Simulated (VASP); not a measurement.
# Y2SiClF (P3m1) in VASP: notebook, part 2 of 2

VASP 6.6.1.

## Step 3: Single point, PBE

This run uses another cell than the first one, of 27.07 Å³/atom.

Contents of INCAR:

```
PREC = Accurate
ENCUT = 520
EDIFF = 1E-7
ISMEAR = 0
SIGMA = 0.1
LREAL = False
LASPH = True
NELM = 100
ALGO = Normal
ISIF = 2
LWAVE = False
LCHARG = False
GGA = PE
NBANDS = 28
```

Contents of KPOINTS:

```
Automatic mesh
0
Gamma
  6 6 2
```

Contents of POSCAR:

```
Y2SiClF
1.0
    3.7311709239      0.0000000000      0.0000000000
   -1.8655854619      3.2312888059      0.0000000000
    0.0000000000      0.0000000000     11.2257941356
Y Si Cl F
2 1 1 1
Direct
    0.0000000000      0.0000000000      0.0064106256
    0.3333333333      0.6666666667      0.4548407167
    0.0000000000      0.0000000000      0.2738948532
    0.6666666667      0.3333333333      0.6015047778
    0.0000000000      0.0000000000      0.8298544867
```

Potentials or basis: VASP PAW PBE potentials, release 64 (Y_sv, Si, Cl, F).

Launch:

```console
$ cat potpaw_PBE.64/Y_sv/POTCAR potpaw_PBE.64/Si/POTCAR potpaw_PBE.64/Cl/POTCAR potpaw_PBE.64/F/POTCAR > POTCAR
$ mpirun -np 1 vasp_std > vasp.out
```

OUTCAR:

```text
PREC = Accurate
   ENCUT = 520
   EDIFF = 1E-7
   ISMEAR = 0
   LREAL = False
   LASPH = True
   NELM = 100
   ISIF = 2
   GGA = PE

 ion  position               nearest neighbor table
   1  0.000  0.000  0.006-   5 1.98   3 3.00
   2  0.333  0.667  0.455-   4 2.71   4 2.71   4 2.71   3 2.96   3 2.96   3 2.96
   3  0.000  0.000  0.274-   2 2.96   2 2.96   2 2.96   1 3.00
   4  0.667  0.333  0.602-   2 2.71   2 2.71   2 2.71
   5  0.000  0.000  0.830-   1 1.98

  LATTYP: Found a hexagonal cell.
 ALAT       =     3.7311709239
 C/A-ratio  =     3.0086518052

  Lattice vectors:

 A1 = (   3.7311709239,   0.0000000000,   0.0000000000)
 A2 = (  -1.8655854619,   3.2312888059,   0.0000000000)
 A3 = (   0.0000000000,   0.0000000000,  11.2257941356)

Analysis of symmetry for initial positions (statically):
=====================================================================
 Subroutine PRICEL returns:
 Original cell was already a primitive cell.

 Routine SETGRP: Setting up the symmetry group for a
 hexagonal supercell.
[... 160 lines left out ...]

  energy without entropy =      -28.46872415  energy(sigma->0) =      -28.47977950

 E-fermi :   2.4418     XC(G=0):  -8.5880

 val. band max:        2.4381971333   @ k =   0.3333   0.1667   0.0000
 cond. band min:       2.5519452731   @ k =   0.1667   0.0000   0.5000
 fundamental gap:      0.1137481398
 Fermi energy:         2.4417800441

 k-point     1 :       0.0000    0.0000    0.0000
  band No.  band energies     occupation
      1     -40.7143      2.00000
      2     -40.4676      2.00000
      3     -22.1092      2.00000
      4     -20.8296      2.00000
      5     -20.5806      2.00000
      6     -20.5806      2.00000
[... 423 lines left out ...]
     27       5.7108      0.00000
     28       6.9981      0.00000

------------------------ aborting loop because EDIFF is reached ----------------------------------------

  FORCE on cell =-STRESS in cart. coord.  units (eV):
  Direction    XX          YY          ZZ          XY          YZ          ZX
  --------------------------------------------------------------------------------------
  -------------------------------------------------------------------------------------
  Total       -0.1094407     -0.1094407      0.1882596     -0.0000000     -0.0000000      0.0000000
  in kB       -1.2955413     -1.2955413      2.2285875     -0.0000000     -0.0000000      0.0000000
  external PRESSURE =      -0.1208317 kB  Pullay stress =       0.0000000 kB

 VOLUME and BASIS-vectors are now :
 -----------------------------------------------------------------------------
  energy-cutoff  :      520.00
  volume of cell :      135.34
      direct lattice vectors                 reciprocal lattice vectors
     3.731170924  0.000000000  0.000000000     0.268012380  0.154737020  0.000000000
    -1.865585462  3.231288806  0.000000000     0.000000000  0.309474040  0.000000000
     0.000000000  0.000000000 11.225794136     0.000000000  0.000000000  0.089080558

 POSITION                                       TOTAL-FORCE (eV/Angst)
 -----------------------------------------------------------------------------------
      0.00000      0.00000      0.07196        -0.000000      0.000000      0.072915
     -0.00000      2.15419      5.10595         0.000000     -0.000000     -0.018319
      0.00000      0.00000      3.07469        -0.000000      0.000000      0.000262
      1.86559      1.07710      6.75237         0.000000      0.000000      0.017169
      0.00000      0.00000      9.31578        -0.000000      0.000000     -0.072027
 -----------------------------------------------------------------------------------
    total drift:                                0.000000      0.000000     -0.000269

  FREE ENERGIE OF THE ION-ELECTRON SYSTEM (eV)
  ---------------------------------------------------
  free  energy   TOTEN  =       -28.4908348368 eV

  energy  without entropy=      -28.4687241544  energy(sigma->0) =      -28.47977950
```

OSZICAR:

```text
N       E                     dE             d eps       ncg     rms          rms(c)
DAV:   1     0.231261778455E+03    0.23126E+03   -0.19249E+04   784   0.131E+03
DAV:   2    -0.107284024089E+02   -0.24199E+03   -0.23577E+03   960   0.298E+02
[... 11 lines left out ...]
DAV:  14    -0.284908476409E+02   -0.71167E-05   -0.29539E-04  1176   0.603E-02    0.285E-02
DAV:  15    -0.284908355988E+02    0.12042E-04   -0.12756E-04  1008   0.357E-02    0.146E-02
DAV:  16    -0.284908342879E+02    0.13109E-05   -0.15444E-05  1000   0.129E-02    0.349E-03
DAV:  17    -0.284908350234E+02   -0.73546E-06   -0.13333E-06  1004   0.605E-03    0.283E-03
DAV:  18    -0.284908347505E+02    0.27287E-06   -0.33906E-07   772   0.288E-03    0.105E-03
DAV:  19    -0.284908348368E+02   -0.86271E-07   -0.29908E-08   528   0.109E-03
   1 F= -.28490835E+02 E0= -.28479779E+02  d E =-.221107E-01
```

stdout:

```text
POSCAR found type information on POSCAR Y SiClF
 POSCAR found :  4 types and       5 ions
 scaLAPACK will be used
 LDA part: xc-table for (Slater+PW92), standard interpolation
 POSCAR, INCAR and KPOINTS ok, starting setup
 FFT: planning ... GRIDC
 FFT: planning ... GRID_SOFT
 FFT: planning ... GRID
 WAVECAR not read
 entering main loop
```

It took 1.9 min on 1 thread of Intel Xeon 8259CL, shared host; peak memory 0.28 GiB.

What came out:

- Free energy: -28.4908 eV
- Pressure: 0.0 GPa
- Largest force: 0.073 eV/Å
- Band gap on the k mesh: zero (bands 20 and 21 overlap by 1.05 eV)

Forces in eV/Å, atoms in the order of the input:
```
Y    0.000  0.000  0.073
Y    0.000  0.000 -0.018
Si   0.000  0.000  0.000
Cl   0.000  0.000  0.017
F    0.000  0.000 -0.072
```

## Step 4: Single point, PBE

This run uses another cell than the first one, of 27.28 Å³/atom.

Contents of INCAR:

```
PREC     = Accurate       # precision mode
ENCUT    = 520            # plane-wave cutoff, eV
EDIFF    = 1E-6           # SCF threshold, eV
ISMEAR   = 0              # smearing method
SIGMA    = 0.1            # smearing width, eV
LREAL    = F              # projectors in reciprocal space
LASPH    = T              # aspherical terms in the spheres
NELM     = 60             # most SCF steps
ALGO     = Normal         # electronic algorithm
ISIF     = 2              # what is computed and relaxed
LWAVE    = F              # write WAVECAR
LCHARG   = F              # write CHGCAR
GGA      = PE             # functional
NBANDS   = 28             # bands
```

Contents of KPOINTS:

```
regular mesh
0
Gamma
  12 12 4
```

Contents of POSCAR:

```
Y2SiClF
1.0
    3.7417780532      0.0000000000      0.0000000000
   -1.8708890266      3.2404748494      0.0000000000
    0.0000000000      0.0000000000     11.2490046342
Y Si Cl F
2 1 1 1
Direct
    0.0000000000      0.0000000000      0.0082214383
    0.3333333333      0.6666666667      0.4527248247
    0.0000000000      0.0000000000      0.2738057221
    0.6666666667      0.3333333333      0.5996725315
    0.0000000000      0.0000000000      0.8320809434
```

Launch:

```console
$ cat potpaw_PBE.64/Y_sv/POTCAR potpaw_PBE.64/Si/POTCAR potpaw_PBE.64/Cl/POTCAR potpaw_PBE.64/F/POTCAR > POTCAR
$ mpirun -np 1 vasp_std > vasp.out
```

Wall time 5.1 min (1 thread of Intel Xeon 8259CL, shared host); peak memory 0.44 GiB.

Results (log left out):

```yaml
Free_energy: -28.5032 eV
Pressure: 0.0 GPa
Largest_force: 0.069 eV/Å
Band_gap_on_the_k_mesh: zero (bands 20 and 21 overlap by 1.23 eV)
```

Forces in eV/Å, atoms in the order of the input:
```
Y    0.000  0.000  0.069
Y    0.000  0.000  0.006
Si   0.000  0.000  0.002
Cl   0.000  0.000 -0.007
F    0.000  0.000 -0.069
```

Stress tensor (GPa, compression positive):
```
-0.11  0.00  0.00
 0.00 -0.11  0.00
 0.00  0.00  0.08
```

Levels at points of the mesh, in eV from the Fermi level:
```
           k point  band 17  band 18  band 19  band 20  band 21  band 22  band 23  band 24
(0.00, 0.00, 0.00)    -4.12    -2.76    -1.40     1.16     1.28     1.28     1.93     1.93
(0.50, 0.00, 0.00)    -4.21    -2.49    -1.19    -0.39     0.25     0.80     1.35     2.71
(0.00, 0.00, 0.50)    -4.12    -2.86    -1.42     1.16     1.28     1.28     1.93     1.93
(0.50, 0.00, 0.50)    -4.21    -2.49    -1.15    -0.40     0.24     0.80     1.34     2.71
```

## Step 5: Relaxation of cell and atoms, PBE

This run uses another cell than the first one, of 27.07 Å³/atom.

Contents of INCAR:

```
SYSTEM = Y2SiClF
PREC     = Accurate       ! precision mode
ENCUT    = 600            ! plane-wave cutoff, eV
EDIFF    = 1E-7           ! SCF threshold, eV
ISMEAR   = 0              ! smearing method
SIGMA    = 0.1            ! smearing width, eV
LREAL    = .FALSE.        ! projectors in reciprocal space
LASPH    = .TRUE.         ! aspherical terms in the spheres
NELM     = 60             ! most SCF steps
ALGO     = Normal         ! electronic algorithm
ISIF     = 3              ! what is computed and relaxed
LWAVE    = .FALSE.        ! write WAVECAR
LCHARG   = .FALSE.        ! write CHGCAR
GGA      = PE             ! functional
IBRION   = 2              ! ionic algorithm
NSW      = 100            ! ionic steps
EDIFFG   = -0.01          ! ionic threshold
```

Contents of KPOINTS:

```
regular mesh
0
G
  12 12 4
  0 0 0
```

Contents of POSCAR:

```
Y2SiClF
1.0
    3.7311709239      0.0000000000      0.0000000000
   -1.8655854619      3.2312888059      0.0000000000
    0.0000000000      0.0000000000     11.2257941356
Y Si Cl F
2 1 1 1
Direct
    0.0000000000      0.0000000000      0.0064106256
    0.3333333333      0.6666666667      0.4548407167
    0.0000000000      0.0000000000      0.2738948532
    0.6666666667      0.3333333333      0.6015047778
    0.0000000000      0.0000000000      0.8298544867
```

Launch:

```console
$ cat potpaw_PBE.64/Y_sv/POTCAR potpaw_PBE.64/Si/POTCAR potpaw_PBE.64/Cl/POTCAR potpaw_PBE.64/F/POTCAR > POTCAR
$ mpirun -np 1 vasp_std > vasp.out
```

It took 71 min on 1 thread of Intel Xeon 8259CL, shared host; peak memory 0.53 GiB.

It converged, with:

```
Free energy                           : -28.5051 eV
Relaxed volume                        : 27.13 Å³/atom
Relaxed cell                          : a = 3.737 Å, b = 3.737 Å, c = 11.215 Å, α = 90.00°, β = 90.00°, γ = 120.00°
Space group after relaxing (to 0.1 Å) : P3m1 (No. 156)
Energy gained by relaxing             : 0.3 meV/atom
Ionic steps                           : 24
Pressure after relaxing               : 0.0 GPa
Largest force after relaxing          : 0.008 eV/Å
Band gap on the k mesh                : zero (bands 20 and 21 overlap by 1.22 eV)
```

Forces in eV/Å, atoms in the order of the input:
```
Y    0.000  0.000  0.000
Y    0.000  0.000 -0.008
Si   0.000  0.000 -0.001
Cl   0.000  0.000  0.003
F    0.000  0.000  0.006
```

Step by step:
```
step  energy change (eV)  largest force (eV/Å)  pressure (GPa)  volume (Å³)
   1              0.0000                0.1199            0.02       135.34
   2             -0.0009                0.0736           -0.11       135.41
   3             -0.0009                0.0750           -0.11       135.41
   4             -0.0013                0.0268            0.05       135.19
   5             -0.0013                0.0184            0.02       135.22
   6             -0.0013                0.0183            0.02       135.23
   7             -0.0013                0.0141            0.02       135.27
   8             -0.0013                0.0101            0.01       135.35
   9             -0.0013                0.0118            0.00       135.38
  10             -0.0014                0.0305           -0.03       135.49
  11             -0.0014                0.0301           -0.03       135.50
  12             -0.0014                0.0280           -0.03       135.51
  13             -0.0014                0.0248           -0.03       135.54
  14             -0.0014                0.0181           -0.02       135.59
  15             -0.0014                0.0163           -0.01       135.69
  16             -0.0014                0.0135           -0.01       135.65
  17             -0.0014                0.0124           -0.01       135.65
  18             -0.0014                0.0101            0.00       135.63
  19             -0.0015                0.0145            0.03       135.59
  20             -0.0015                0.0124            0.02       135.60
  21             -0.0015                0.0156            0.01       135.61
  22             -0.0015                0.0161            0.01       135.62
  23             -0.0015                0.0140            0.01       135.62
  24             -0.0015                0.0081            0.00       135.64
```

Final structure:
```
Y Si Cl F
1.0
     3.73704    0.00000    0.00000
    -1.86852    3.23637    0.00000
     0.00000    0.00000   11.21546
Y Si Cl F
2 1 1 1
Direct
  0.00000 0.00000 0.00768
  0.33333 0.66667 0.45354
  0.00000 0.00000 0.27390
  0.66667 0.33333 0.60074
  0.00000 0.00000 0.83063
```

Levels at points of the mesh, in eV from the Fermi level:
```csv
k point,band 17,band 18,band 19,band 20,band 21,band 22,band 23,band 24
"(0.00, 0.00, 0.00)",-4.10,-2.76,-1.41,1.15,1.29,1.29,1.93,1.93
"(0.50, 0.00, 0.00)",-4.19,-2.49,-1.19,-0.39,0.25,0.81,1.35,2.71
"(0.00, 0.00, 0.50)",-4.10,-2.86,-1.42,1.16,1.29,1.29,1.93,1.93
"(0.50, 0.00, 0.50)",-4.19,-2.49,-1.14,-0.40,0.24,0.82,1.34,2.71
```

## Step 6: The runs side by side

```csv
task,cell,k mesh,cutoff (eV),gap on the mesh (eV),pressure (GPa),largest force (eV/Å)
single point,"a = 4.019, b = 4.019, c = 8.701 Å, angles 90.0, 90.0, 120.0°, 5 atoms, atomic positions A",6 × 6 × 2,520,none,9.6,7.34
single point,"a = 3.731, b = 3.731, c = 11.226 Å, angles 90.0, 90.0, 120.0°, 5 atoms, atomic positions B",6 × 6 × 2,520,none,0.0,0.07
single point,"a = 3.742, b = 3.742, c = 11.249 Å, angles 90.0, 90.0, 120.0°, 5 atoms, atomic positions C",12 × 12 × 4,520,none,0.0,0.07
relaxation of cell and atoms,"relaxed from a = 3.731, b = 3.731, c = 11.226 Å, angles 90.0, 90.0, 120.0°, 5 atoms, atomic positions B",12 × 12 × 4,600,none,0.0,0.01
```

Alike in all rows: level PBE; potentials or basis VASP PAW PBE potentials, release 64 (Y_sv, Si, Cl, F); no spin polarisation; smearing gaussian 0.1 eV.

Caveats: some runs use coarse meshes; forces of over 1 eV/Å act on the atoms, so gaps and moduli don't describe the material at rest (at least some runs).

Absolute energies hang on the potentials; compare differences alone.

The gap in the log of VASP goes by the Fermi energy; the results here count the filled bands.